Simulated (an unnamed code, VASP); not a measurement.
## Be4Se3 in VASP and in the unnamed code

```
Be Se
1.0
     5.18389    0.00000    0.00000
     0.00000    5.18389    0.00000
     0.00000    0.00000    5.18389
Be Se
4 3
Direct
  0.00000 0.50000 0.50000
  0.50000 0.00000 0.50000
  0.50000 0.50000 0.00000
  0.50000 0.50000 0.50000
  0.50000 0.00000 0.00000
  0.00000 0.50000 0.00000
  0.00000 0.00000 0.50000
```

Alike in both runs: task relaxation of cell and atoms; functional PBE; k mesh 3 × 3 × 3; occupations gaussian, width 0.2 eV; no spin polarisation.

|  | VASP | unnamed code |
| --- | --- | --- |
| version | VASP 6.6.1 | unnamed code |
| potentials or method | VASP PAW PBE potentials, release 64 (Be, Se), cutoff 600 eV | scalar-relativistic, plane waves, PAW |
| valence electrons in the cell | 26 | 56 |

|  | VASP | unnamed code | unnamed code less VASP |
| --- | --- | --- | --- |
| gap on the k mesh at the Fermi level, each at its own relaxed structure (eV) | none | none | - |
| relaxed volume (Å³/atom) | 14.97 | 14.87 | -0.106 |
| relaxed length of the cell vector where the two differ most in proportion (Å) | 4.715 | 4.704 | -0.0111 |

A gap of «none» marks a metal or a gap that the smearing closes. VASP's potentials hold 26 valence electrons a cell and the unnamed code's 56, so a difference there can come from the potentials and not from the codes.

The k mesh is coarse, so the values compare programs but aren't converged. Noted on VASP's run: the volume moved by over 15 %.

Time and hardware:

- unnamed code: 9.2 s of wall time on 1 thread of an Intel Xeon Platinum 8259CL (Skylake/Cascade Lake), started by `dft run input.yaml --threads 1 --pin off --max-ram 2560MiB --backend cpu --events-out ev --progress --plain --runs-dir out`.

Each run was timed once on a shared host, so it is rough. The unnamed code's time covers its whole relaxation, of 5 steps. The unnamed code was a development build. These times show the scale of the cost.
